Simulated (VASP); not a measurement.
# K2AlBiF6 (Fm-3m) in VASP: single point with HSE06

Aim: the single point of K2AlBiF6 with HSE06.

All numbers are computed with VASP 6.6.1; they aren't measurements. Logs are shortened: lines on timing, memory, paths and dates and some standing lists are left out, and cuts for length are marked.

## 1. The cell of the first run

Symmetry: Fm-3m, No. 225, cubic system. The conventional cell has a = 8.296 Å, b = 8.296 Å, c = 8.296 Å, α = 90.00°, β = 90.00°, γ = 90.00°. Within 3.9 Å of K (site symmetry -43m) lie 12 F at 2.94 Å and 4 Bi at 3.59 Å and 4 Al at 3.59 Å. Bi (site symmetry m-3m) has 6 F at 2.30 Å within 3.0 Å. Al (site symmetry m-3m) has 6 F at 1.85 Å within 2.4 Å. F (site symmetry 4mm) has 1 Al at 1.85 Å and 1 Bi at 2.30 Å within 2.4 Å.

## 2. Single point, HSE06

The input, POSCAR:

```
K2AlBiF6
1.0
    0.0000000000      4.1481660000      4.1481660000
    4.1481660000      0.0000000000      4.1481660000
    4.1481660000      4.1481660000      0.0000000000
K Bi Al F
2 1 1 6
Direct
    0.2500000000      0.2500000000      0.2500000000
    0.7500000000      0.7500000000      0.7500000000
    0.5000000000      0.5000000000      0.5000000000
    0.0000000000      0.0000000000      0.0000000000
    0.7775000000      0.2225000000      0.2225000000
    0.2225000000      0.7775000000      0.2225000000
    0.2225000000      0.7775000000      0.7775000000
    0.7775000000      0.2225000000      0.7775000000
    0.2225000000      0.2225000000      0.7775000000
    0.7775000000      0.7775000000      0.2225000000
```

The input, INCAR.step1:

```
SYSTEM = K2AlBiF6
PREC = Accurate
ENCUT = 520
EDIFF = 1E-5
ISMEAR = -1
SIGMA = 0.1
LREAL = .False.
LASPH = .True.
NELM = 120
ALGO = Normal
ISIF = 2
LWAVE = .True.
LCHARG = .False.
NBANDS = 50
GGA = PE
GGA_COMPAT = .False.
```

The input, INCAR.step2:

```
SYSTEM = K2AlBiF6
PREC = Accurate
ENCUT = 520
EDIFF = 1E-6
ISMEAR = -1
SIGMA = 0.1
LREAL = .False.
LASPH = .True.
NELM = 120
ALGO = Normal
ISIF = 2
LWAVE = .False.
LCHARG = .False.
GGA = PE
LHFCALC = .True.
HFSCREEN = 0.2079
PRECFOCK = Fast
NBANDS = 50
ISTART = 1
GGA_COMPAT = .False.
```

The input, KPOINTS:

```
regular mesh
0
Gamma
  2 2 2
  0 0 0
```

Potentials or basis: VASP PAW PBE potentials, release 64 (K_sv, Bi_d, Al, F).

Run with:

```sh
> cat potpaw_PBE.64/K_sv/POTCAR potpaw_PBE.64/Bi_d/POTCAR potpaw_PBE.64/Al/POTCAR potpaw_PBE.64/F/POTCAR > POTCAR
> cp INCAR.step1 INCAR
> mpirun -np 1 vasp_std > vasp.out
> cp INCAR.step2 INCAR
> mpirun -np 1 vasp_std > vasp.out
```

OUTCAR:

```text
SYSTEM = K2AlBiF6
   PREC = Accurate
   ENCUT = 520
   EDIFF = 1E-6
   ISMEAR = -1
   LREAL = .False.
   LASPH = .True.
   NELM = 120
   ISIF = 2
   GGA = PE
   LHFCALC = .True.
   HFSCREEN = 0.2079
   PRECFOCK = Fast
   ISTART = 1

 ion  position               nearest neighbor table
   1  0.250  0.250  0.250-   3 3.59   3 3.59   3 3.59   3 3.59
   2  0.750  0.750  0.750-   3 3.59   3 3.59   3 3.59   3 3.59
   3  0.500  0.500  0.500-   5 2.30   6 2.30   7 2.30   8 2.30   9 2.30  10 2.30   1 3.59   1 3.59
                             1 3.59   2 3.59   1 3.59   2 3.59   2 3.59   2 3.59
   4  0.000  0.000  0.000-   5 1.85   6 1.85   7 1.85   8 1.85   9 1.85  10 1.85
   5  0.778  0.222  0.222-   4 1.85   3 2.30
   6  0.222  0.778  0.222-   4 1.85   3 2.30
   7  0.222  0.778  0.778-   4 1.85   3 2.30
   8  0.778  0.222  0.778-   4 1.85   3 2.30
   9  0.222  0.222  0.778-   4 1.85   3 2.30
  10  0.778  0.778  0.222-   4 1.85   3 2.30

  LATTYP: Found a face centered cubic cell.
 ALAT       =     8.2963320000

  Lattice vectors:

 A1 = (   0.0000000000,   4.1481660000,   4.1481660000)
 A2 = (   4.1481660000,   0.0000000000,   4.1481660000)
 A3 = (   4.1481660000,   4.1481660000,   0.0000000000)

Analysis of symmetry for initial positions (statically):
=====================================================================
 Subroutine PRICEL returns:
 Original cell was already a primitive cell.

 Routine SETGRP: Setting up the symmetry group for a
 face centered cubic supercell.

 Subroutine GETGRP returns: Found 48 space group operations
 (whereof 48 operations were pure point group operations)
 out of a pool of 48 trial point group operations.

The static configuration has the point symmetry O_h .

Analysis of symmetry for dynamics (positions and initial velocities):
=====================================================================
 Subroutine PRICEL returns:
 Original cell was already a primitive cell.

 Routine SETGRP: Setting up the symmetry group for a
 face centered cubic supercell.

 Subroutine GETGRP returns: Found 48 space group operations
 (whereof 48 operations were pure point group operations)
 out of a pool of 48 trial point group operations.

The dynamic configuration has the point symmetry O_h .

 Subroutine INISYM returns: Found 48 space group operations
 (whereof 48 operations are pure point group operations),
 and found     1 'primitive' translations

----------------------------------------------------------------------------------------

                                     Primitive cell

  volume of cell :     142.7573

  direct lattice vectors                    reciprocal lattice vectors
     0.000000000  4.148166000  4.148166000    -0.120535196  0.120535196  0.120535196
     4.148166000  0.000000000  4.148166000     0.120535196 -0.120535196  0.120535196
     4.148166000  4.148166000  0.000000000     0.120535196  0.120535196 -0.120535196

  length of vectors
     5.866392616  5.866392616  5.866392616     0.208773083  0.208773083  0.208773083

  position of ions in fractional coordinates (direct lattice)
     0.250000000  0.250000000  0.250000000
     0.750000000  0.750000000  0.750000000
     0.500000000  0.500000000  0.500000000
     0.000000000  0.000000000  0.000000000
     0.777500000  0.222500000  0.222500000
     0.222500000  0.777500000  0.222500000
     0.222500000  0.777500000  0.777500000
     0.777500000  0.222500000  0.777500000
     0.222500000  0.222500000  0.777500000
     0.777500000  0.777500000  0.222500000

  ion indices of the primitive-cell ions
   primitive index   ion index
                 1           1
                 2           2
                 3           3
                 4           4
                 5           5
                 6           6
                 7           7
                 8           8
                 9           9
                10          10

----------------------------------------------------------------------------------------

 KPOINTS: regular mesh

Automatic generation of k-mesh.
 Grid dimensions read from file:
 generate k-points for:    2    2    2

 Generating k-lattice:

  Cartesian coordinates                     Fractional coordinates (reciprocal lattice)
    -0.060267598  0.060267598  0.060267598     0.500000000  0.000000000  0.000000000
     0.060267598 -0.060267598  0.060267598     0.000000000  0.500000000  0.000000000
     0.060267598  0.060267598 -0.060267598     0.000000000  0.000000000  0.500000000

  Length of vectors
     0.104386541  0.104386541  0.104386541

  Shift w.r.t. Gamma in fractional coordinates (k-lattice)
     0.000000000  0.000000000  0.000000000

 Subroutine IBZKPT returns following result:
 ===========================================

 Found      3 irreducible k-points:

 Following reciprocal coordinates:
            Coordinates               Weight
  0.000000  0.000000  0.000000      1.000000
  0.500000  0.000000  0.000000      4.000000
  0.500000  0.500000  0.000000      3.000000
   k-points           NKPTS =      3   k-points in BZ     NKDIM =      8   number of bands    NBANDS=     50
   number of dos      NEDOS =    301   number of ions     NIONS =     10
   total plane-waves  NPLWV = 110592
   dimension x,y,z NGX =    48 NGY =   48 NGZ =   48
   dimension x,y,z NGXF=    96 NGYF=   96 NGZF=   96
   ions per type =               2   1   1   6
   NGX,Y,Z   is equivalent  to a cutoff of  13.60, 13.60, 13.60 a.u.
   NGXF,Y,Z  is equivalent  to a cutoff of  27.21, 27.21, 27.21 a.u.
 SYSTEM =  K2AlBiF6
   PREC   = accura    normal or accurate (medium, high low for compatibility)
   ISTART =      1    job   : 0-new  1-cont  2-samecut
   ICHARG =      0    charge: 1-file 2-atom 10-const
   ISPIN  =      1    spin polarized calculation?
   LNONCOLLINEAR =      F non collinear calculations
   LSORBIT =      F    spin-orbit coupling
   LASPH  =      T    aspherical Exc in radial PAW
   ENCUT  =  520.0 eV  38.22 Ry    6.18 a.u.  10.91 10.91 10.91*2*pi/ulx,y,z
   NELM   =    120;   NELMIN=  2; NELMDL=  0     # of ELM steps
   EDIFF  = 0.1E-05   stopping-criterion for ELM
   LREAL  =      F    real-space projection
   EDIFFG = 0.1E-04   stopping-criterion for IOM
   NSW    =      0    number of steps for IOM
   IBRION =     -1    ionic relax: 0-MD 1-quasi-New 2-CG
   NFREE  =      0    steps in history (QN), initial steepest desc. (CG)
   ISIF   =      2    stress and relaxation
   ISYM   =      3    0-nonsym 1-usesym 2-fastsym
   POTIM  = 0.5000    time-step for ionic-motion
   TEBEG  =    0.0;   TEEND  =   0.0 temperature during run
   PSTRESS=    0.0 pullay stress
   NELECT =      78.0000    total number of electrons
   NUPDOWN=      -1.0000    fix difference up-down
   EMIN   =  10.00;   EMAX   =-10.00  energy-range for DOS
   EFERMI =   0.00;   METHOD = LEGACY
   ISMEAR =    -1;   SIGMA  =   0.10  broadening in eV -4-tet -1-fermi 0-gaus
   EFERMI_NEDOS =   21; number of points for ismear=-14 and -15
   IALGO  =     38    algorithm
   IMIX   =      1    mixing-type and parameters
     AMIX     =   0.40;   BMIX     =  1.00
     AMIX_MAG =   1.60;   BMIX_MAG =  1.00
  volume/ion in A,a.u.               =      14.28        96.34
  Fermi-wavevector in a.u.,A,eV,Ry     =   1.338362  2.529137 24.370927  1.791213
  Thomas-Fermi vector in A             =   2.466838
   LORBIT       =      0    0 simple, 1 ext, 2 COOP (PROOUT), +10 PAW based schemes
   GGA     = PE    functional components
   LHFCALC =     T    Hartree Fock is set to
   PRECFOCK=fast      Normal, Fast or Accurate (Low or Medium for compatibility)
   ENCUT4O =  -1.0   cutoff for four orbital integrals eV
   NKREDX  =     1    reduce k-point grid by
   NKREDY  =     1    reduce k-point grid by
   NKREDZ  =     1    reduce k-point grid by
   AEXX    =    0.2500 exact exchange contribution
   HFSCREEN=    0.2079 screening length (either q_TF or 0.3 A-1)
   HFSCREENC=   0.2079 screening length for correlation (either q_TF or 0.3 A-1)
   ENCUTFOCK=  -1.0 apply spherical cutoff to Coloumb kernel
   IVDW    =     0    specifies the selected vdW correction
   LEPSILON=     F    determine dielectric tensor
   LRPA    =     F    only Hartree local field effects (RPA)
 non-spin polarized calculation
  energy-cutoff  :      520.00
  volume of cell :      142.76
 maximum number of plane-waves:      3860
 NGX is ok and might be reduce to    48

 number of electron      77.9999976 magnetization

 Free energy of the ion-electron system (eV)
  ---------------------------------------------------
  ext. energy  EPLUGINS =         0.00000000
  ---------------------------------------------------
  free energy    TOTEN  =       -54.25748716 eV

  energy without entropy =      -54.17217760  energy(sigma->0) =      -54.21483238

 E-fermi :   6.9533     XC(G=0):  -8.1011

 val. band max:        6.6590835264   @ k =   0.0000   0.0000   0.0000
 cond. band min:       7.0268609898   @ k =   0.5000   0.5000   0.0000
 fundamental gap:      0.3677774634
 Fermi energy:         6.9532666722

 k-point     1 :       0.0000    0.0000    0.0000
  band No.  band energies     occupation
      1     -29.0785      2.00000
      2     -29.0383      2.00000
      3     -24.3813      2.00000
      4     -23.7240      2.00000
      5     -23.7240      2.00000
      6     -23.7240      2.00000
[... 42 lines left out ...]
     49      13.2255      0.00000
     50      13.2588      0.00000

 k-point     2 :       0.5000    0.0000    0.0000
  band No.  band energies     occupation
      1     -29.0546      2.00000
      2     -29.0546      2.00000
      3     -24.2888      2.00000
      4     -23.8618      2.00000
      5     -23.8441      2.00000
      6     -23.8441      2.00000
[... 42 lines left out ...]
     49      12.0589      0.00000
     50      12.5963      0.00000

 k-point     3 :       0.5000    0.5000    0.0000
  band No.  band energies     occupation
      1     -29.0596      2.00000
      2     -29.0470      2.00000
      3     -24.3814      2.00000
      4     -23.7343      2.00000
      5     -23.7343      2.00000
      6     -23.7246      2.00000
[... 42 lines left out ...]
     49      12.9265      0.00000
     50      13.0296      0.00000

------------------------ aborting loop because EDIFF is reached ----------------------------------------

  FORCE on cell =-STRESS in cart. coord.  units (eV):
  Direction    XX          YY          ZZ          XY          YZ          ZX
  --------------------------------------------------------------------------------------
  -------------------------------------------------------------------------------------
  Total       12.9591836     12.9591836     12.9591836     -0.0000000     -0.0000000      0.0000000
  in kB      145.4420025    145.4420025    145.4420025     -0.0000000     -0.0000000      0.0000000
  external PRESSURE =     145.4420025 kB  Pullay stress =       0.0000000 kB

 VOLUME and BASIS-vectors are now :
 -----------------------------------------------------------------------------
  energy-cutoff  :      520.00
  volume of cell :      142.76
      direct lattice vectors                 reciprocal lattice vectors
     0.000000000  4.148166000  4.148166000    -0.120535196  0.120535196  0.120535196
     4.148166000  0.000000000  4.148166000     0.120535196 -0.120535196  0.120535196
     4.148166000  4.148166000  0.000000000     0.120535196  0.120535196 -0.120535196

 POSITION                                       TOTAL-FORCE (eV/Angst)
 -----------------------------------------------------------------------------------
      2.07408      2.07408      2.07408        -0.000000      0.000000      0.000000
      6.22225      6.22225      6.22225        -0.000000     -0.000000      0.000000
      4.14817      4.14817      4.14817        -0.000000     -0.000000      0.000000
      0.00000      0.00000      0.00000        -0.000000     -0.000000     -0.000000
      1.84593      4.14817      4.14817        -2.143184     -0.000000      0.000000
      4.14817      1.84593      4.14817        -0.000000     -2.143184      0.000000
      6.45040      4.14817      4.14817         2.143184     -0.000000      0.000000
      4.14817      6.45040      4.14817        -0.000000      2.143184      0.000000
      4.14817      4.14817      1.84593        -0.000000     -0.000000     -2.143184
      4.14817      4.14817      6.45040        -0.000000     -0.000000      2.143184
 -----------------------------------------------------------------------------------
    total drift:                                0.000003      0.000002      0.000091

  FREE ENERGIE OF THE ION-ELECTRON SYSTEM (eV)
  ---------------------------------------------------
  free  energy   TOTEN  =       -54.2574871626 eV

  energy  without entropy=      -54.1721776014  energy(sigma->0) =      -54.21483238
```

It took 7.2 min on 1 thread of AMD EPYC 7R13 (Zen 3), shared host; peak memory 0.43 GiB.

Results:

```
Free energy            : -54.2575 eV
Pressure               : 14.5 GPa
Largest force          : 2.143 eV/Å
Band gap on the k mesh : zero (bands 39 and 40 overlap by 0.37 eV)
```

Forces on the atoms (eV/Å):
```
K    0.000  0.000  0.000
K    0.000  0.000  0.000
Bi   0.000  0.000  0.000
Al   0.000  0.000  0.000
F   -2.143  0.000  0.000
F    0.000 -2.143  0.000
F    2.143  0.000  0.000
F    0.000  2.143  0.000
F    0.000  0.000 -2.143
F    0.000  0.000  2.143
```

Caveat: the k points lie up to 0.66 Å⁻¹ apart; the PAW data sets were made with another functional, which shifts forces and pressure a little; spin-orbit coupling is left out, which moves the levels of the heavy elements.

The gap in the log of VASP goes by the Fermi energy; the results here count the filled bands.